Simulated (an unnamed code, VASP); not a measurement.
TiAl: VASP beside the unnamed code

File INCAR:

```
ALGO = Fast
EDIFF = 1E-6
ENCUT = 520
GGA = PE
ISIF = 2
ISMEAR = 0
LASPH = T
LCHARG = F
LREAL = F
LWAVE = F
NBANDS = 14
NELM = 80
PREC = Accurate
SIGMA = 0.15
```

The input KPOINTS:

```
k-points
0
Gamma
  18 18 10
```

POSCAR

```
TiAl
1.0
    2.8329971466      0.0000000000      0.0000000000
   -1.4164985733      2.4534474978      0.0000000000
    0.0000000000      0.0000000000      4.5709516324
Ti Al
1 1
Direct
    0.0000000000      0.0000000000      0.0150359751
    0.3333333333      0.6666666667      0.4733252045
```

Input for the unnamed code:

```yaml
crystal:
  lattice:
    - [2.8329971466, 0.0, 0.0]
    - [-1.4164985733, 2.4534474978, 0.0]
    - [0.0, 0.0, 4.5709516324]
  atoms:
    - { symbol: Ti, position: [0.0, 0.0, 0.0150359751] }
    - { symbol: Al, position: [0.3333333333, 0.6666666667, 0.4733252045] }
basis:
  ecutwfc: 520.0
kpoints:
  mp_grid: { grid: [18, 18, 10] }
hamiltonian:
  xc: pbe
scf:
  occupations: { method: gaussian, width: 0.15 }
output:
  forces: true
  stress: true
  eigenvalues: true
```

Change from the starting cell: mode 6 frozen in at -0.124 Å, equal normal strain along x, y and z -0.0167.

Alike in both runs: task single point; functional PBE; k mesh 18 × 18 × 10; occupations gaussian, width 0.15 eV; no spin polarisation.

|  | VASP | unnamed code |
| --- | --- | --- |
| version | VASP 6.6.1 | unnamed code |
| potentials or method | VASP PAW PBE potentials, release 64 (Ti_sv, Al) | scalar-relativistic, plane waves, PAW |
| plane-wave cutoff (eV) | 520 | 520 |
| valence electrons in the cell | 15 | 15 |

The unnamed code gave:

- gap on the k mesh at the Fermi level (eV): none
- pressure (GPa): 8.0
- traceless stress, the component that is largest in VASP (GPa): 1.95
- rms of the force components (eV/Å): 0.954

Problem. Estimate VASP's values.

Solution. gap on the k mesh at the Fermi level (eV): none; pressure (GPa): 7.8; traceless stress, the component that is largest in VASP (GPa): 1.99; rms of the force components (eV/Å): 0.955.

Atom by atom the forces differ by 0.001 eV/Å (rms over components). A gap of «none» marks a metal or a gap that the smearing closes.

Time and hardware:

|  | VASP | unnamed code |
| --- | --- | --- |
| wall time | not given | 14 s |
| run on | 1 core | 1 thread |
| processor | AMD EPYC 9R45 (Zen 5) | Arm Neoverse V1 |
| launch command | `mpirun -np 1 vasp_std > vasp.out` | `dft run input.yaml --threads 1 --pin off --max-ram 2048MiB --backend cpu --events-out ev --progress --plain --runs-dir out` |

Each run was timed once on a host shared with other jobs, which can slow it. A run may also have computed things that aren't shown. The unnamed code was a development build.
